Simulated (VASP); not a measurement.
A run of VASP 6.6.1:

INCAR

```
PREC = Accurate
ENCUT = 600
EDIFF = 1E-6
ISMEAR = 0
SIGMA = 0.2
LREAL = F
LASPH = T
NELM = 100
ALGO = Normal
ISIF = 3
LWAVE = F
LCHARG = F
GGA = PE
IBRION = 2
NSW = 80
EDIFFG = -0.025
```

Contents of KPOINTS:

```
Automatic mesh
0
Gamma
  4 6 6
```

The input POSCAR:

```
NaP3
1.0
   -0.1094476348      0.0355025284      5.7072007901
    6.0497382891      0.0174569052     -0.1115398885
   -3.0097510211      5.0635174083      0.0871037928
Na P
2 6
Direct
    0.4931672623      0.6621022903      0.3280279138
    0.5054320010      0.3430764704      0.6780676936
    0.0980127073      0.6583775111      0.6483892454
    0.0926065502      0.3407462606     -0.0044933359
    0.0971253464      0.9988353415      0.3466941508
    0.8987025729      1.0058545180      0.6543784221
    0.9031175380      0.6574537337     -0.0004927052
    0.9118360218      0.3335538745      0.3494286153
```

Potentials or basis: VASP PAW PBE potentials, release 64 (Na_pv, P).

Launch:

```console
$ cat potpaw_PBE.64/Na_pv/POTCAR potpaw_PBE.64/P/POTCAR > POTCAR
$ mpirun -np 1 vasp_std > vasp.out
```

Hardware: 1 thread of Intel Xeon 8259CL, on a shared host.

Estimate the wall time of this run.

Wall time 44 min on 1 thread of Intel Xeon 8259CL, on a shared host, peak memory 0.56 GiB. Counts: scf iterations 107, k points 76, ion steps 16.
